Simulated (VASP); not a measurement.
# HfB2 (P6/mmm) in VASP: further runs, part 2 of 2

VASP 6.6.1. The steps go on from the part before.

### Step 3. Single point, revPBE

File INCAR:

```
PREC = Accurate
ENCUT = 500
EDIFF = 1E-6
ISMEAR = -1
SIGMA = 0.15
LREAL = F
LASPH = T
NELM = 120
ALGO = Normal
ISIF = 2
LWAVE = F
LCHARG = F
GGA = RE
NBANDS = 15
GGA_COMPAT = F
```

File KPOINTS:

```
Automatic mesh
0
Gamma
  11 11 9
```

File POSCAR:

```
HfB2
1.0
    3.1400000000      0.0000000000      0.0000000000
   -1.5700000000      2.7193200000      0.0000000000
    0.0000000000      0.0000000000      3.4800000000
Hf B
1 2
Direct
    0.0000000000      0.0000000000      0.0000000000
    0.3333333333      0.6666666667      0.5000000000
    0.6666666667      0.3333333333      0.5000000000
```

Potentials or basis: VASP PAW PBE potentials, release 64 (Hf_pv, B).

Run with:

```
cat potpaw_PBE.64/Hf_pv/POTCAR potpaw_PBE.64/B/POTCAR > POTCAR
mpirun -np 1 vasp_std > vasp.out
```

OUTCAR:

```text
PREC = Accurate
   ENCUT = 500
   EDIFF = 1E-6
   ISMEAR = -1
   LREAL = F
   LASPH = T
   NELM = 120
   ISIF = 2
   GGA = RE

 ion  position               nearest neighbor table
   1  0.000  0.000  0.000-   2 2.51   3 2.51   2 2.51   3 2.51   3 2.51   3 2.51   2 2.51   2 2.51
                             3 2.51   3 2.51   2 2.51   2 2.51
   2  0.333  0.667  0.500-   3 1.81   3 1.81   3 1.81   1 2.51   1 2.51   1 2.51   1 2.51   1 2.51
                             1 2.51
   3  0.667  0.333  0.500-   2 1.81   2 1.81   2 1.81   1 2.51   1 2.51   1 2.51   1 2.51   1 2.51
                             1 2.51

  LATTYP: Found a hexagonal cell.
 ALAT       =     3.1400000000
 C/A-ratio  =     1.1082802548

  Lattice vectors:

 A1 = (   3.1400000000,   0.0000000000,   0.0000000000)
 A2 = (  -1.5700000000,   2.7193200000,   0.0000000000)
 A3 = (   0.0000000000,   0.0000000000,   3.4800000000)

Analysis of symmetry for initial positions (statically):
=====================================================================
 Subroutine PRICEL returns:
 Original cell was already a primitive cell.

 Routine SETGRP: Setting up the symmetry group for a
 hexagonal supercell.

 Subroutine GETGRP returns: Found 24 space group operations
 (whereof 24 operations were pure point group operations)
 out of a pool of 24 trial point group operations.

The static configuration has the point symmetry D_6h.

Analysis of symmetry for dynamics (positions and initial velocities):
=====================================================================
 Subroutine PRICEL returns:
 Original cell was already a primitive cell.

 Routine SETGRP: Setting up the symmetry group for a
 hexagonal supercell.

 Subroutine GETGRP returns: Found 24 space group operations
 (whereof 24 operations were pure point group operations)
 out of a pool of 24 trial point group operations.

The dynamic configuration has the point symmetry D_6h.

 Subroutine INISYM returns: Found 24 space group operations
 (whereof 24 operations are pure point group operations),
 and found     1 'primitive' translations

[... 130 lines left out ...]
 maximum number of plane-waves:       769
 NGX is ok and might be reduce to    24

 number of electron      15.9999998 magnetization

 Free energy of the ion-electron system (eV)
  ---------------------------------------------------
  ext. energy  EPLUGINS =         0.00000000
  ---------------------------------------------------
  free energy    TOTEN  =       -25.53499096 eV

  energy without entropy =      -25.51773332  energy(sigma->0) =      -25.52636214

 E-fermi :   7.7339     XC(G=0): -12.5709

 val. band max:        7.7308237806   @ k =   0.2727   0.1818   0.0000
 cond. band min:       7.9735343668   @ k =   0.0909   0.0000   0.3333
 fundamental gap:      0.2427105862
 Fermi energy:         7.7339362605

 k-point     1 :       0.0000    0.0000    0.0000
  band No.  band energies     occupation
      1     -22.9048      2.00000
      2     -22.4113      2.00000
      3     -22.4113      2.00000
      4      -6.0466      2.00000
      5       4.7488      2.00000
      6       4.8580      2.00000
      7       4.8580      2.00000
      8       4.9582      2.00000
      9      11.7916      0.00000
     10      11.7916      0.00000
     11      12.4364      0.00000
     12      12.4364      0.00000
     13      12.7051      0.00000
     14      12.7388      0.00000
[... 401 lines left out ...]
      2     -22.7638      2.00000
      3     -22.5058      2.00000
      4      -4.7170      2.00000
      5       2.4458      2.00000
      6       3.6204      2.00000
      7       4.2563      2.00000
      8       6.3250      1.99983
      9       8.7229      0.00274
     10      11.1832      0.00000
     11      11.8728      0.00000
     12      12.7462      0.00000
     13      14.1470      0.00000
     14      14.7470      0.00000
     15      16.2824      0.00000

 [... further k-points ...]

------------------------ aborting loop because EDIFF is reached ----------------------------------------

  FORCE on cell =-STRESS in cart. coord.  units (eV):
  Direction    XX          YY          ZZ          XY          YZ          ZX
  --------------------------------------------------------------------------------------
  -------------------------------------------------------------------------------------
  Total        0.7577854      0.7577855      0.7685477      0.0000000      0.0000000      0.0000000
  in kB       40.8589863     40.8589933     41.4392793      0.0000000      0.0000000      0.0000000
  external PRESSURE =      41.0524196 kB  Pullay stress =       0.0000000 kB

 VOLUME and BASIS-vectors are now :
 -----------------------------------------------------------------------------
  energy-cutoff  :      500.00
  volume of cell :       29.71
      direct lattice vectors                 reciprocal lattice vectors
     3.140000000  0.000000000  0.000000000     0.318471338  0.183869497  0.000000000
    -1.570000000  2.719320000  0.000000000     0.000000000  0.367738994  0.000000000
     0.000000000  0.000000000  3.480000000     0.000000000  0.000000000  0.287356322

 POSITION                                       TOTAL-FORCE (eV/Angst)
 -----------------------------------------------------------------------------------
      0.00000      0.00000      0.00000        -0.000000      0.000000     -0.000000
     -0.00000      1.81288      1.74000        -0.000000      0.000000     -0.000000
      1.57000      0.90644      1.74000         0.000000     -0.000000      0.000000
 -----------------------------------------------------------------------------------
    total drift:                               -0.000000      0.000000      0.000000

  FREE ENERGIE OF THE ION-ELECTRON SYSTEM (eV)
  ---------------------------------------------------
  free  energy   TOTEN  =       -25.5349909583 eV

  energy  without entropy=      -25.5177333203  energy(sigma->0) =      -25.52636214
```

stdout:

```text
POSCAR found type information on POSCAR HfB
 POSCAR found :  2 types and       3 ions
 scaLAPACK will be used
 -----------------------------------------------------------------------------
|                                                                             |
|                                                                             |
|     You enforced a specific xc type in the INCAR file but a different       |
|     I HOPE YOU KNOW WHAT YOU ARE DOING!                                     |
|                                                                             |
 -----------------------------------------------------------------------------

 LDA part: xc-table for (Slater+PW92), standard interpolation
 POSCAR, INCAR and KPOINTS ok, starting setup
 FFT: planning ... GRIDC
 FFT: planning ... GRID_SOFT
 FFT: planning ... GRID
 WAVECAR not read
 entering main loop
```

It took 19 s on 1 thread of Intel Xeon 8481C, shared host; peak memory 0.16 GiB.

Results:

| Item | Value |
| --- | --- |
| Free energy | -25.5350 eV |
| Pressure | 4.1 GPa |
| Band gap on the k mesh | zero (bands 8 and 9 overlap by 1.30 eV) |

Caveat: the cell stands under pressure; the PAW data sets were made with another functional, which shifts forces and pressure a little; spin-orbit coupling is left out, which moves the levels of the heavy elements.

The gap in the log of VASP goes by the Fermi energy; the results here count the filled bands.